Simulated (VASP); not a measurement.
Wanted: the native input for a VASP 6.6.1 run.

- Task: single point
- Functional: PBEsol
- Potentials or basis: VASP PAW PBE potentials, release 64 (V_sv, Zn, Se)
- Cutoff: 520 eV
- k mesh: 3 × 3 × 3
- Occupations: gaussian, width 0.05 eV
- Spin: collinear spin, ferromagnetic start
- Starting moments: [3.0, 0.0, 0.0, 0.0, 0.0, 0.0, 0.0, 0.0, 0.0, 0.0, 0.0, 0.0, 0.0, 0.0, 0.0, 0.0] μB
- Hubbard terms: V d U = 3.0 eV
- Dipole correction: no
- Further INCAR settings: LREAL = Auto; ALGO = Normal; EDIFF = 1e-06; NBANDS = 90

The structure of VZn7Se8 lies in POSCAR:

```
VZn7Se8
1.0
    0.0000000000      5.6676000000      5.6676000000
    5.6676000000      0.0000000000      5.6676000000
    5.6676000000      5.6676000000      0.0000000000
V Zn Se
1 7 8
Direct
    0.0000000000      0.0000000000      0.0000000000
   -0.0007284586     -0.0007284586      0.5007284586
   -0.0007284586      0.5007284586     -0.0007284586
   -0.0007284586      0.5007284586      0.5007284586
    0.5007284586     -0.0007284586     -0.0007284586
    0.5007284586     -0.0007284586      0.5007284586
    0.5007284586      0.5007284586     -0.0007284586
    0.5000000000      0.5000000000      0.5000000000
    0.1269952428      0.1269952428      0.1269952428
    0.1269952428      0.1269952428      0.6190142715
    0.1269952428      0.6190142715      0.1269952428
    0.1253580918      0.6248806361      0.6248806361
    0.6190142715      0.1269952428      0.1269952428
    0.6248806361      0.1253580918      0.6248806361
    0.6248806361      0.6248806361      0.1253580918
    0.6248806361      0.6248806361      0.6248806361
```

One way to write it, as run:

INCAR

```
PREC = Accurate
ENCUT = 520
EDIFF = 1E-6
ISMEAR = 0
SIGMA = 0.05
LREAL = Auto
LASPH = True
NELM = 150
ALGO = Normal
ISIF = 2
LWAVE = False
LCHARG = False
ISPIN = 2
MAGMOM = 3 0 0 0 0 0 0 0 0 0 0 0 0 0 0 0
LORBIT = 11
LMAXMIX = 4
LDAU = True
LDAUTYPE = 2
LDAUL = 2 -1 -1
LDAUU = 3 0 0
LDAUJ = 0 0 0
LDAUPRINT = 1
GGA = PS
NBANDS = 90
```

KPOINTS

```
regular mesh
0
Gamma
  3 3 3
```

Potentials or basis: VASP PAW PBE potentials, release 64 (V_sv, Zn, Se).

Run with:

```bash
$ cat potpaw_PBE.64/V_sv/POTCAR potpaw_PBE.64/Zn/POTCAR potpaw_PBE.64/Se/POTCAR > POTCAR
$ mpirun -np 1 vasp_std > vasp.out
```

Results of the run:

The pressure is 0.3 GPa, the largest force is 0.011 eV/Å and the net moment is 2.93 μB per cell. The site moments are V +2.59; Zn +0.01, -0.00 (each value once); Se -0.05, +0.00 (each value once) μB. The valence electrons inside the program's atomic spheres are V 11.41; Zn 10.78; Se 3.90, 3.88 (each value once).

Caveat: the PAW data sets were made with another functional, which shifts forces and pressure a little.

It took 13 min on 1 thread of Intel Xeon 8481C (shared host), peak memory 0.74 GiB.
